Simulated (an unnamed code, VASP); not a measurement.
**TiO2: VASP beside the unnamed code**

```
Ti O
1.0
     1.50404    0.86836    4.89520
    -1.50404    0.86836    4.89520
     0.00000   -1.73672    4.89520
Ti O
1 2
Direct
  0.00000 0.00000 0.00000
  0.60176 0.60176 0.60176
  0.39824 0.39824 0.39824
```

Alike in both runs: task relaxation of cell and atoms; functional PBE; dispersion D3(BJ); k mesh 9 × 9 × 9; occupations gaussian, width 0.02 eV; no spin polarisation; Hubbard terms Ti d U = 4.0 eV.

|  | VASP | unnamed code |
| --- | --- | --- |
| version | VASP 6.6.1 | unnamed code |
| potentials or method | VASP PAW PBE potentials, release 64 (Ti_sv, O) | scalar-relativistic, plane waves, PAW |
| plane-wave cutoff (eV) | 600 | 520 |
| valence electrons in the cell | 24 | 24 |

|  | VASP | unnamed code | unnamed code less VASP |
| --- | --- | --- | --- |
| gap on the k mesh at the Fermi level, each at its own relaxed structure (eV) | 2.93 | 2.93 | +0.002 |
| relaxed volume (Å³/atom) | 12.84 | 12.79 | -0.057 |
| relaxed length of the cell vector where the two differ most in proportion (Å) | 5.180 | 5.194 | +0.0146 |

The programs project onto different local orbitals, so the same U acts differently, and such runs can settle in different states.

Time and hardware:

- unnamed code: 23 s of wall time on 1 thread of an Arm Neoverse N1, started by `dft run input.yaml --threads 1 --pin off --max-ram 2048MiB --backend cpu --events-out ev --progress --plain --runs-dir out`.

Each time is that of a single run on a host shared with other jobs, which can slow it. The unnamed code's time covers its whole relaxation, of 2 steps. The unnamed code was a development build. These times show the scale of the cost.
